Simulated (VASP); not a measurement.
Runs of VASP 6.6.1 on LiNbO3. The structure is that of space group R-3c (No. 167), or close to it. The cells are those of the table. 

| cell | gap on the mesh (eV) | largest force (eV/Å) |
| --- | --- | --- |
| a = 5.230 Å, angles 56.9°, 10 atoms | 2.99 | 1.33 |
| a = 5.461 Å, angles 55.7°, 10 atoms | 2.62 | 0.38 |
| a = 5.452 Å, angles 52.9°, 10 atoms | (a) | 1.15 |
| a = 5.423 Å, angles 54.7°, 10 atoms | 2.74 | 0.83 |
| a = 5.191 Å, angles 55.8°, 10 atoms | 3.12 | 1.94 |
| a = 5.386 Å, angles 53.6°, 10 atoms | 2.83 | 1.33 |
| a = 5.584 Å, angles 51.6°, 10 atoms | (d) | 0.83 |
| a = 5.518 Å, angles 52.2°, 10 atoms | 2.60 | 0.99 |
| a = 5.269 Å, angles 57.9°, 10 atoms | (c) | 0.78 |
| a = 5.452 Å, angles 60.2°, 10 atoms | 2.17 | 0.55 |
| a = 5.435 Å, angles 57.4°, 10 atoms | 2.56 | 0.08 |
| a = 5.321 Å, angles 54.3°, 10 atoms | (b) | 1.52 |

Alike in all rows: task single point; level PBE; potentials or basis VASP PAW PBE potentials, release 64 (Li_sv, Nb_sv, O); no spin polarisation; k mesh 6 × 6 × 6; cutoff (eV) 520; smearing gaussian 0.05 eV.

Task: Estimate the missing entries.

Result: (a) 2.72; (b) 2.93; (c) 2.82; (d) 2.49.

Caveats: forces of over 1 eV/Å act on the atoms, so gaps and moduli don't describe the material at rest (at least some runs).

A k mesh can miss the band edges, and the runs leave out spin-orbit coupling on Nb.

Cost: 12 timed runs behind this (PBE single point; inputs of 10 atoms) took 99 s to 3.4 min of wall time each (median 2.3 min), on one MPI rank of various AMD EPYC and Intel Xeon processors. Launch command: `mpirun -np 1 vasp_std > vasp.out`. The hosts were shared with other jobs.
